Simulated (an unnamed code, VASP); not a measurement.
**One calculation of InAs, two programs**

File INCAR:

```
PREC = Accurate ; ENCUT = 500
EDIFF = 1E-6 ; ISMEAR = 0
SIGMA = 0.15 ; LREAL = F
LASPH = T ; NELM = 120
ALGO = Normal ; ISIF = 2
LWAVE = F ; LCHARG = F
NBANDS = 16 ; GGA_COMPAT = F
```

File KPOINTS:

```
Automatic mesh
0
Gamma
  14 14 14
```

POSCAR

```
InAs
1.0
    0.0000000000      2.8010896874      2.8010896874
    2.8010896874      0.0000000000      2.8010896874
    2.8010896874      2.8010896874      0.0000000000
In As
1 1
Direct
    0.5000000000      0.5000000000      0.5000000000
    0.0000000000      0.0000000000      0.0000000000
```

Input for the unnamed code:

```yaml
crystal:
  lattice:
    - [0.0, 2.8010896874, 2.8010896874]
    - [2.8010896874, 0.0, 2.8010896874]
    - [2.8010896874, 2.8010896874, 0.0]
  atoms:
    - { symbol: In, position: [0.5, 0.5, 0.5] }
    - { symbol: As, position: [0.0, 0.0, 0.0] }
basis:
  ecutwfc: 420
kpoints:
  mp_grid: { grid: [14, 14, 14] }
hamiltonian:
  xc: lda
  pseudopotentials: { kind: paw, paw: { folder: soft_1 } }
scf:
  occupations: { method: gaussian, width: 0.15 }
output:
  forces: true
  stress: true
  eigenvalues: true
  write_density: true
  write_potential: true
  elf: true
  volumetric_format: npy
```

Alike in both runs: task single point; functional LDA; k mesh 14 × 14 × 14; occupations gaussian, width 0.15 eV; no spin polarisation.

```csv
,VASP,unnamed code
version,VASP 6.6.1,unnamed code
potentials or method,"VASP PAW LDA potentials, release 64 (In_d, As), cutoff 500 eV","scalar-relativistic, plane waves, PAW"
valence electrons in the cell,18,28
```

The unnamed code gave:

```
gap on the k mesh at the Fermi level (eV) : none
pressure (GPa)                            : -0.1
```

Problem. What did VASP give for the same quantities?

Solution. gap on the k mesh at the Fermi level (eV): none; pressure (GPa): 0.3.

LDA's correlation is that of Perdew and Zunger in VASP and of Perdew and Wang (1992) in the unnamed code. A gap of «none» marks a metal or a gap that the smearing closes. VASP's potentials hold 18 valence electrons a cell and the unnamed code's 28, so a difference there can come from the potentials and not from the codes.

Time and hardware:

|  | unnamed code | VASP |
| --- | --- | --- |
| wall time | 11 s | not given |
| run on | 1 thread | 1 core |
| processor | Arm Neoverse N1 | Intel Xeon 6975P-C |
| launch command | `dft run input.yaml --threads 1 --pin off --max-ram 2048MiB --backend cpu --events-out ev --progress --plain --runs-dir out` | `mpirun -np 1 vasp_std > vasp.out` |

Each run was timed once on a shared host, so it is rough. A time includes anything else that the run computed. The unnamed code was a development build.
